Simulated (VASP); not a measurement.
# Ta2Sn3 (P6_3/mmc) in VASP: relaxation of cell and atoms with PBE

Aim: the relaxation of cell and atoms of Ta2Sn3 with PBE.

Program: VASP 6.6.1. These are calculated values, not measurements. Logs are shortened: lines on timing, memory, paths and dates and some standing lists are left out, and cuts for length are marked.

### 1 The cell of the first run

Symmetry: P6_3/mmc, No. 194, hexagonal system. The conventional cell has a = 4.420 Å, b = 4.420 Å, c = 13.220 Å, α = 90.00°, β = 90.00°, γ = 120.00°. Ta (site symmetry 3m) has 7 Sn at 2.73 to 2.92 Å and 1 Ta at 2.83 Å within 3.6 Å. Sn (site symmetry 3m) has 4 Ta at 2.73 to 2.82 Å and 6 Sn at 3.15 to 3.49 Å within 3.6 Å. Sn (site symmetry -6m2) has 6 Ta at 2.92 Å and 6 Sn at 3.49 Å within 3.8 Å.

### 2 Relaxation of cell and atoms, PBE

File INCAR:

```
SYSTEM = Ta2Sn3
PREC = Accurate
ENCUT = 500
EDIFF = 1E-7
ISMEAR = 0
SIGMA = 0.2
LREAL = .False.
LASPH = .True.
NELM = 120
ALGO = Normal
ISIF = 3
LWAVE = .False.
LCHARG = .False.
GGA = PE
IBRION = 2
NSW = 36
EDIFFG = -0.08
GGA_COMPAT = .False.
NELMIN = 4
```

File KPOINTS:

```
Automatic mesh
0
Gamma
  4 4 2
  0 0 0
```

File POSCAR:

```
Ta2Sn3
1.0
    4.4200000000      0.0000000000      0.0000000000
   -2.2100000000      3.8278322800      0.0000000000
    0.0000000000      0.0000000000     13.2200000000
Ta Sn
4 6
Direct
    0.3333333300      0.6666666700      0.3570000000
    0.6666666700      0.3333333300      0.6430000000
    0.3333333300      0.6666666700      0.1430000000
    0.6666666700      0.3333333300      0.8570000000
    0.6666666700      0.3333333300      0.4300000000
    0.3333333300      0.6666666700      0.5700000000
    0.6666666700      0.3333333300      0.0700000000
    0.3333333300      0.6666666700      0.9300000000
    0.0000000000      0.0000000000      0.7500000000
    0.0000000000      0.0000000000      0.2500000000
```

Potentials or basis: VASP PAW PBE potentials, release 64 (Ta_pv, Sn_d).

The run is started by

```console
$ cat potpaw_PBE.64/Ta_pv/POTCAR potpaw_PBE.64/Sn_d/POTCAR > POTCAR
$ mpirun -np 1 vasp_std > vasp.out
```

OUTCAR:

```text
SYSTEM = Ta2Sn3
   PREC = Accurate
   ENCUT = 500
   EDIFF = 1E-7
   ISMEAR = 0
   LREAL = .False.
   LASPH = .True.
   NELM = 120
   ISIF = 3
   GGA = PE
   IBRION = 2
   NSW = 36
   EDIFFG = -0.08
   NELMIN = 4

 ion  position               nearest neighbor table
   1  0.333  0.667  0.357-   5 2.73   5 2.73   5 2.73   6 2.82   3 2.83  10 2.92  10 2.92  10 2.92

   2  0.667  0.333  0.643-   6 2.73   6 2.73   6 2.73   5 2.82   4 2.83   9 2.92   9 2.92   9 2.92

   3  0.333  0.667  0.143-   7 2.73   7 2.73   7 2.73   8 2.82   1 2.83  10 2.92  10 2.92  10 2.92

   4  0.667  0.333  0.857-   8 2.73   8 2.73   8 2.73   7 2.82   2 2.83   9 2.92   9 2.92   9 2.92

   5  0.667  0.333  0.430-   1 2.73   1 2.73   1 2.73   2 2.82   6 3.15   6 3.15   6 3.15  10 3.49
                            10 3.49  10 3.49
   6  0.333  0.667  0.570-   2 2.73   2 2.73   2 2.73   1 2.82   5 3.15   5 3.15   5 3.15   9 3.49
                             9 3.49   9 3.49
   7  0.667  0.333  0.070-   3 2.73   3 2.73   3 2.73   4 2.82   8 3.15   8 3.15   8 3.15  10 3.49
                            10 3.49  10 3.49
   8  0.333  0.667  0.930-   4 2.73   4 2.73   4 2.73   3 2.82   7 3.15   7 3.15   7 3.15   9 3.49
                             9 3.49   9 3.49
   9  0.000  0.000  0.750-   2 2.92   4 2.92   2 2.92   4 2.92   2 2.92   4 2.92   6 3.49   8 3.49
                             6 3.49   8 3.49   6 3.49   8 3.49
  10  0.000  0.000  0.250-   1 2.92   3 2.92   1 2.92   3 2.92   1 2.92   3 2.92   5 3.49   7 3.49
                             5 3.49   7 3.49   5 3.49   7 3.49

  LATTYP: Found a hexagonal cell.
 ALAT       =     4.4200000000
 C/A-ratio  =     2.9909502262

  Lattice vectors:

 A1 = (   4.4200000000,   0.0000000000,   0.0000000000)
 A2 = (  -2.2100000000,   3.8278322800,   0.0000000000)
 A3 = (   0.0000000000,   0.0000000000,  13.2200000000)

Analysis of symmetry for initial positions (statically):
=====================================================================
 Subroutine PRICEL returns:
 Original cell was already a primitive cell.

 Routine SETGRP: Setting up the symmetry group for a
 hexagonal supercell.

 Subroutine GETGRP returns: Found 24 space group operations
 (whereof 12 operations were pure point group operations)
 out of a pool of 24 trial point group operations.

The static configuration has the point symmetry D_3d.
 The point group associated with its full space group is D_6h.

Analysis of symmetry for dynamics (positions and initial velocities):
=====================================================================
 Subroutine PRICEL returns:
 Original cell was already a primitive cell.

 Routine SETGRP: Setting up the symmetry group for a
 hexagonal supercell.

 Subroutine GETGRP returns: Found 24 space group operations
 (whereof 12 operations were pure point group operations)
 out of a pool of 24 trial point group operations.

The dynamic configuration has the point symmetry D_3d.
 The point group associated with its full space group is D_6h.

 Subroutine INISYM returns: Found 24 space group operations
 (whereof 12 operations are pure point group operations),
 and found     1 'primitive' translations

----------------------------------------------------------------------------------------

                                     Primitive cell

  volume of cell :     223.6694

  direct lattice vectors                    reciprocal lattice vectors
     4.420000000  0.000000000  0.000000000     0.226244344  0.130622233  0.000000000
    -2.210000000  3.827832280  0.000000000     0.000000000  0.261244466  0.000000000
     0.000000000  0.000000000 13.220000000     0.000000000  0.000000000  0.075642965

  length of vectors
     4.420000000  4.419999996 13.220000000     0.261244466  0.261244466  0.075642965

  position of ions in fractional coordinates (direct lattice)
     0.333333330  0.666666670  0.357000000
     0.666666670  0.333333330  0.643000000
     0.333333330  0.666666670  0.143000000
     0.666666670  0.333333330  0.857000000
     0.666666670  0.333333330  0.430000000
     0.333333330  0.666666670  0.570000000
     0.666666670  0.333333330  0.070000000
     0.333333330  0.666666670  0.930000000
     0.000000000  0.000000000  0.750000000
     0.000000000  0.000000000  0.250000000

  ion indices of the primitive-cell ions
   primitive index   ion index
                 1           1
                 2           2
                 3           3
                 4           4
                 5           5
                 6           6
                 7           7
                 8           8
                 9           9
                10          10

----------------------------------------------------------------------------------------

 KPOINTS: Automatic mesh

Automatic generation of k-mesh.
 Grid dimensions read from file:
 generate k-points for:    4    4    2

 Generating k-lattice:

  Cartesian coordinates                     Fractional coordinates (reciprocal lattice)
     0.056561086  0.032655558  0.000000000     0.250000000  0.000000000  0.000000000
     0.000000000  0.065311117  0.000000000     0.000000000  0.250000000  0.000000000
     0.000000000  0.000000000  0.037821483     0.000000000  0.000000000  0.500000000

  Length of vectors
     0.065311116  0.065311117  0.037821483

  Shift w.r.t. Gamma in fractional coordinates (k-lattice)
     0.000000000  0.000000000  0.000000000

 Subroutine IBZKPT returns following result:
 ===========================================

 Found      8 irreducible k-points:

 Following reciprocal coordinates:
            Coordinates               Weight
  0.000000  0.000000  0.000000      1.000000
  0.250000 -0.000000  0.000000      6.000000
  0.500000 -0.000000  0.000000      3.000000
  0.250000  0.250000  0.000000      6.000000
  0.000000  0.000000  0.500000      1.000000
  0.250000 -0.000000  0.500000      6.000000
  0.500000 -0.000000  0.500000      3.000000
  0.250000  0.250000  0.500000      6.000000
   k-points           NKPTS =      8   k-points in BZ     NKDIM =      8   number of bands    NBANDS=     76
   number of dos      NEDOS =    301   number of ions     NIONS =     10
   total plane-waves  NPLWV =  98304
   dimension x,y,z NGX =    32 NGY =   32 NGZ =   96
   dimension x,y,z NGXF=    64 NGYF=   64 NGZF=  192
   ions per type =               4   6
   NGX,Y,Z   is equivalent  to a cutoff of  12.04, 12.04, 12.07 a.u.
   NGXF,Y,Z  is equivalent  to a cutoff of  24.07, 24.07, 24.14 a.u.
 SYSTEM =  Ta2Sn3
   PREC   = accura    normal or accurate (medium, high low for compatibility)
   ISTART =      0    job   : 0-new  1-cont  2-samecut
   ICHARG =      2    charge: 1-file 2-atom 10-const
   ISPIN  =      1    spin polarized calculation?
   LNONCOLLINEAR =      F non collinear calculations
   LSORBIT =      F    spin-orbit coupling
   LASPH  =      T    aspherical Exc in radial PAW
   ENCUT  =  500.0 eV  36.75 Ry    6.06 a.u.   8.06  8.06 24.10*2*pi/ulx,y,z
   NELM   =    120;   NELMIN=  4; NELMDL= -5     # of ELM steps
   EDIFF  = 0.1E-06   stopping-criterion for ELM
   LREAL  =      F    real-space projection
   EDIFFG = -.8E-01   stopping-criterion for IOM
   NSW    =     36    number of steps for IOM
   IBRION =      2    ionic relax: 0-MD 1-quasi-New 2-CG
   NFREE  =      1    steps in history (QN), initial steepest desc. (CG)
   ISIF   =      3    stress and relaxation
   ISYM   =      2    0-nonsym 1-usesym 2-fastsym
   POTIM  = 0.5000    time-step for ionic-motion
   TEBEG  =    0.0;   TEEND  =   0.0 temperature during run
   PSTRESS=    0.0 pullay stress
   NELECT =     128.0000    total number of electrons
   NUPDOWN=      -1.0000    fix difference up-down
   EMIN   =  10.00;   EMAX   =-10.00  energy-range for DOS
   EFERMI =   0.00;   METHOD = LEGACY
   ISMEAR =     0;   SIGMA  =   0.20  broadening in eV -4-tet -1-fermi 0-gaus
   EFERMI_NEDOS =   21; number of points for ismear=-14 and -15
   IALGO  =     38    algorithm
   IMIX   =      4    mixing-type and parameters
     AMIX     =   0.40;   BMIX     =  1.00
     AMIX_MAG =   1.60;   BMIX_MAG =  1.00
  volume/ion in A,a.u.               =      22.37       150.94
  Fermi-wavevector in a.u.,A,eV,Ry     =   1.359177  2.568472 25.134879  1.847362
  Thomas-Fermi vector in A             =   2.485947
   LORBIT       =      0    0 simple, 1 ext, 2 COOP (PROOUT), +10 PAW based schemes
   GGA     = PE    functional components
   LHFCALC =     F    Hartree Fock is set to
   AEXX    =    0.0000 exact exchange contribution
   IVDW    =     0    specifies the selected vdW correction
   LEPSILON=     F    determine dielectric tensor
   LRPA    =     F    only Hartree local field effects (RPA)
 conjugate gradient relaxation of ions
 non-spin polarized calculation
 Gauss-broadening in eV      SIGMA  =   0.20
  energy-cutoff  :      500.00
  volume of cell :      223.67
 maximum number of plane-waves:      5716
   NGX = 17   NGY = 17   NGZ = 49

--------------------------------------- Ionic step        1  -------------------------------------------

 number of electron     128.0000019 magnetization

 Free energy of the ion-electron system (eV)
  ---------------------------------------------------
  ext. energy  EPLUGINS =         0.00000000
  ---------------------------------------------------
  free energy    TOTEN  =       -64.33073036 eV

  energy without entropy =      -64.14349573  energy(sigma->0) =      -64.23711305

------------------------ aborting loop because EDIFF is reached ----------------------------------------

  FORCE on cell =-STRESS in cart. coord.  units (eV):
  Direction    XX          YY          ZZ          XY          YZ          ZX
  --------------------------------------------------------------------------------------
  -------------------------------------------------------------------------------------
  Total       16.9890132     16.9890132     16.8594640      0.0000000      0.0000000      0.0000000
  in kB      121.6948255    121.6948252    120.7668448      0.0000000      0.0000000      0.0000000
  external PRESSURE =     121.3854985 kB  Pullay stress =       0.0000000 kB
[... 113 lines left out ...]
  FREE ENERGIE OF THE ION-ELECTRON SYSTEM (eV)
  ---------------------------------------------------
  free  energy   TOTEN  =       -65.4796906401 eV

  energy  without entropy=      -65.2968557954  energy(sigma->0) =      -65.38827322

[... ionic steps 4 to 11 ...]

--------------------------------------- Ionic step       12  -------------------------------------------

 number of electron     128.0000035 magnetization

------------------------ aborting loop because EDIFF is reached ----------------------------------------

  FORCE on cell =-STRESS in cart. coord.  units (eV):
  Direction    XX          YY          ZZ          XY          YZ          ZX
  --------------------------------------------------------------------------------------
  -------------------------------------------------------------------------------------
  Total       -1.1184779     -1.1184779     -0.2744725      0.0000000      0.0000000      0.0000000
  in kB       -7.2727186     -7.2727186     -1.7847124      0.0000000      0.0000000      0.0000000
  external PRESSURE =      -5.4433832 kB  Pullay stress =       0.0000000 kB
[... 73 lines left out ...]
  energy  without entropy=      -65.9678594089  energy(sigma->0) =      -66.02751979

--------------------------------------- Ionic step       14  -------------------------------------------

 number of electron     128.0000051 magnetization

 Free energy of the ion-electron system (eV)
  ---------------------------------------------------
  ext. energy  EPLUGINS =         0.00000000
  ---------------------------------------------------
  free energy    TOTEN  =       -66.08944801 eV

  energy without entropy =      -65.97474903  energy(sigma->0) =      -66.03209852

 E-fermi :   7.1420     XC(G=0): -10.8099

 val. band max:        7.0464533334   @ k =   0.2500   0.2500   0.0000
 cond. band min:       7.1518286506   @ k =   0.5000  -0.0000   0.0000
 fundamental gap:      0.1053753173
 Fermi energy:         7.1420214470

 k-point     1 :       0.0000    0.0000    0.0000
  band No.  band energies     occupation
      1     -27.8833      2.00000
      2     -27.8833      2.00000
      3     -27.8832      2.00000
      4     -27.8832      2.00000
      5     -27.8274      2.00000
      6     -27.8274      2.00000
[... 658 lines left out ...]
  FREE ENERGIE OF THE ION-ELECTRON SYSTEM (eV)
  ---------------------------------------------------
  free  energy   TOTEN  =       -66.0894480075 eV

  energy  without entropy=      -65.9747490305  energy(sigma->0) =      -66.03209852

 reached required accuracy - stopping structural energy minimisation
```

It took 45 min on 1 thread of Oxide Virtual Turin-like, shared host; peak memory 0.33 GiB.

Results:

```
Free energy                           : -66.0894 eV
Relaxed volume                        : 24.29 Å³/atom
Relaxed cell                          : a = 4.362 Å, b = 4.362 Å, c = 14.741 Å, α = 90.00°, β = 90.00°, γ = 120.00°
Space group after relaxing (to 0.1 Å) : P6_3/mmc (No. 194)
Energy gained by relaxing             : 175.9 meV/atom
Ionic steps                           : 14
Pressure after relaxing               : 0.3 GPa
Largest force after relaxing          : 0.046 eV/Å
Band gap on the k mesh                : zero (bands 64 and 65 overlap by 0.19 eV)
```

Forces in eV/Å, atoms in the order of the input:
```
Ta   0.000  0.000  0.046
Ta   0.000  0.000 -0.046
Ta   0.000  0.000 -0.046
Ta   0.000  0.000  0.046
Sn   0.000  0.000  0.028
Sn   0.000  0.000 -0.028
Sn   0.000  0.000 -0.028
Sn   0.000  0.000  0.028
Sn   0.000  0.000  0.000
Sn   0.000  0.000  0.000
```

Stress tensor (GPa, compression positive):
```
0.28 0.00 0.00
0.00 0.28 0.00
0.00 0.00 0.43
```

Step by step:
```csv
step,energy change (eV),largest force (eV/Å),pressure (GPa),volume (Å³)
1,0.0000,2.0488,12.14,223.67
2,-0.2112,0.7128,-9.06,283.13
3,-1.1490,1.1130,-1.50,252.14
4,-1.1498,1.1300,-1.23,251.33
5,-1.3448,0.4064,-0.17,248.75
6,-1.3693,0.4848,0.48,247.55
7,-1.4570,0.4932,-0.25,249.16
8,-1.5664,0.6685,-2.18,253.71
9,-1.6048,0.6780,-1.90,252.37
10,-1.6660,0.7179,-1.02,248.53
11,-1.6693,0.7326,-0.71,247.33
12,-1.7026,0.5919,-0.54,246.40
13,-1.7564,0.1614,0.12,243.61
14,-1.7587,0.0462,0.33,242.89
```

Final structure:
```xyz
10
Lattice="4.3619 0.0000 0.0000 -2.1809 3.7775 0.0000 0.0000 0.0000 14.7412" Properties=species:S:1:pos:R:3 pbc="T T T"
Ta    0.0000    2.5183    5.0801
Ta    2.1809    1.2592    9.6611
Ta    0.0000    2.5183    2.2905
Ta    2.1809    1.2592   12.4507
Sn    2.1809    1.2592    6.5138
Sn    0.0000    2.5183    8.2274
Sn    2.1809    1.2592    0.8568
Sn    0.0000    2.5183   13.8844
Sn    0.0000    0.0000   11.0559
Sn    0.0000    0.0000    3.6853
```

Caveat: the k points lie up to 0.42 Å⁻¹ apart in the final cell; spin-orbit coupling is left out, which moves the levels of the heavy elements; the relaxation stopped at a loose force limit of 0.08 eV/Å, so its end isn't a converged minimum.

The gap in the log of VASP goes by the Fermi energy; the results here count the filled bands.